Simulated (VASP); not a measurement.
Wanted: the native input for a VASP 6.6.1 run.

| Quantity | Value |
| --- | --- |
| Task | single point |
| Functional | PBEsol |
| Potentials or basis | VASP PAW PBE potentials, release 64 (Ta_sv_GW, N) |
| Cutoff | 700 eV |
| k mesh | 18 × 18 × 8 |
| Occupations | gaussian, width 0.15 eV |
| Spin | no spin polarisation |
| Dipole correction | no |
| Further INCAR settings | ALGO = Normal; EDIFF = 1e-06; NBANDS = 26 |

The structure of TaN lies in POSCAR:

```
TaN
1.0
    3.2500271850      0.0000000000      0.0000000000
   -1.6250135925      2.8146061052      0.0000000000
    0.0000000000      0.0000000000      5.5841967092
Ta N
2 2
Direct
    0.3333333333      0.6666666667      0.0301041378
    0.6666666667      0.3333333333      0.5301041378
    0.3333333333      0.6666666667      0.3548958622
    0.6666666667      0.3333333333      0.8548958622
```

The input as run:

INCAR

```
ALGO = Normal ; EDIFF = 1E-6
ENCUT = 700 ; GGA = PS
GGA_COMPAT = F ; ISIF = 2
ISMEAR = 0 ; LASPH = T
LCHARG = F ; LREAL = F
LWAVE = F ; NBANDS = 26
NELM = 120 ; PREC = Accurate
SIGMA = 0.15
```

KPOINTS

```
k-points
0
Gamma
  18 18 8
```

Potentials or basis: VASP PAW PBE potentials, release 64 (Ta_sv_GW, N).

Run with:

```console
$ cat potpaw_PBE.64/Ta_sv_GW/POTCAR potpaw_PBE.64/N/POTCAR > POTCAR
$ mpirun -np 1 vasp_std > vasp.out
```

Results of the run:

```yaml
Pressure: 12.6 GPa
Largest_force: 3.731 eV/Å
Band_gap_on_the_k_mesh: zero (bands 18 and 19 overlap by 0.92 eV)
```

Caveat: the stress differs along the axes, from -8 to 53 GPa; the PAW data sets were made with another functional, which shifts forces and pressure a little; spin-orbit coupling is left out, which moves the levels of the heavy elements.

Run time: 7.5 min on 1 thread of Intel(R) Xeon(R) 6975P-C (Granite Rapids), with other jobs on the host, peak memory 0.45 GiB.
